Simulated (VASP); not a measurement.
The system is TaBiO.

```
CELL_PARAMETERS angstrom
4.13018 0.00000 0.00000
-2.06509 3.57684 0.00000
0.00000 0.00000 4.12107
ATOMIC_POSITIONS crystal
Ta 0.00000 0.00000 0.00000
Bi 0.66667 0.33333 0.50000
O 0.33333 0.66667 0.50000
```

The cell was generated, and may not be a known phase.

```yaml
Program: VASP 6.6.1
Task: relaxation of cell and atoms
Functional: PBE
Potentials_or_basis: VASP PAW PBE potentials, release 64 (Ta_pv, Bi_d, O)
Cutoff: 600 eV
k_mesh: 4 × 4 × 4
Occupations: gaussian, width 0.15 eV
Spin: no spin polarisation
```

At the start: pressure -6.5 GPa; volume 20.29 Å³/atom.

Question: Where does the relaxation end?

Answer: Over 11 steps the energy falls by 414.8 meV/atom and the volume is 17.81 Å³/atom (-12.2 %); space group P-6m2 (No. 187, to 0.1 Å) before and after.

Step by step:
| step | energy change (eV) | largest force (eV/Å) | pressure (GPa) | volume (Å³) |
| --- | --- | --- | --- | --- |
| 1 | 0.0000 | 0.0000 | -6.54 | 60.88 |
| 2 | -0.2700 | 0.0000 | 4.01 | 53.79 |
| 3 | -0.2714 | 0.0000 | 4.76 | 53.45 |
| 4 | -0.5671 | 0.0000 | 5.23 | 52.58 |
| 5 | -0.8419 | 0.0000 | 16.72 | 48.30 |
| 6 | -0.9821 | 0.0000 | 7.06 | 51.08 |
| 7 | -1.1311 | 0.0000 | 10.27 | 49.80 |
| 8 | -1.0979 | 0.0000 | -5.38 | 56.22 |
| 9 | -1.2283 | 0.0000 | 1.87 | 52.66 |
| 10 | -1.2441 | 0.0000 | -0.30 | 53.55 |
| 11 | -1.2445 | 0.0000 | -0.03 | 53.43 |

Final structure:
```
Ta Bi O
1.0
     4.47179    0.00000    0.00000
    -2.23590    3.87268    0.00000
     0.00000    0.00000    3.08550
Ta Bi O
1 1 1
Direct
  0.00000 0.00000 0.00000
  0.66667 0.33333 0.50000
  0.33333 0.66667 0.50000
```

Caveat: the k points lie up to 0.51 Å⁻¹ apart in the final cell, too coarse for converged energies and pressures of a metal; a cell axis changed by over 15 % at a fixed basis, so the end point is rough.

Run time: the PBE cell relaxation behind this (3 atoms in its input) needed 3.3 min of wall time on one MPI rank of Intel Xeon 8481C. Launch command: `mpirun -np 1 vasp_std > vasp.out`. The host was shared, so the time is rough.
